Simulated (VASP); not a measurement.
Wanted: the native input for a VASP 6.6.1 run.

* Task: relaxation of cell and atoms
* Functional: PBE
* Potentials or basis: VASP PAW PBE potentials, release 64 (La, H)
* Cutoff: 500 eV
* k mesh: 6 × 6 × 6
* Occupations: gaussian, width 0.2 eV
* Spin: no spin polarisation
* Dipole correction: no
* Further INCAR settings: ALGO = Normal; EDIFF = 1e-07; IBRION = 2; EDIFFG = -0.08; NSW = 36; ISIF = 3

The structure of LaH lies in POSCAR:

```
LaH
1.0
    0.0000000000      2.7597284500      2.7597284500
    2.7597284500      0.0000000000      2.7597284500
    2.7597284500      2.7597284500      0.0000000000
La H
1 1
Direct
    0.0000000000      0.0000000000      0.0000000000
    0.5000000000      0.5000000000      0.5000000000
```

The cell was generated, and may not be a known phase.

These files were run (other wordings do the same):

INCAR

```
PREC = Accurate
ENCUT = 500
EDIFF = 1E-7
ISMEAR = 0
SIGMA = 0.2
LREAL = False
LASPH = True
NELM = 200
ALGO = Normal
ISIF = 3
LWAVE = False
LCHARG = False
GGA = PE
IBRION = 2
NSW = 36
EDIFFG = -0.08
GGA_COMPAT = False
NELMIN = 4
LMAXMIX = 6
```

KPOINTS

```
Automatic mesh
0
Gamma
  6 6 6
```

Potentials or basis: VASP PAW PBE potentials, release 64 (La, H).

Command:

```console
$ cat potpaw_PBE.64/La/POTCAR potpaw_PBE.64/H/POTCAR > POTCAR
$ mpirun -np 1 vasp_std > vasp.out
```

It gave:

- Relaxed volume: 18.35 Å³/atom
- Relaxed cell: a = 3.730 Å, b = 3.730 Å, c = 3.730 Å, α = 60.00°, β = 60.00°, γ = 60.00°
- Space group after relaxing (to 0.1 Å): Fm-3m (No. 225)
- Energy gained by relaxing: 50.2 meV/atom
- Ionic steps: 3
- Pressure after relaxing: -0.1 GPa
- Band gap on the k mesh: zero (bands 6 and 7 overlap by 1.25 eV)

Caveat: spin-orbit coupling is left out, which moves the levels of the heavy elements.

Wall time 27 s on 1 thread of Intel Xeon 8481C (shared host), peak memory 0.17 GiB.
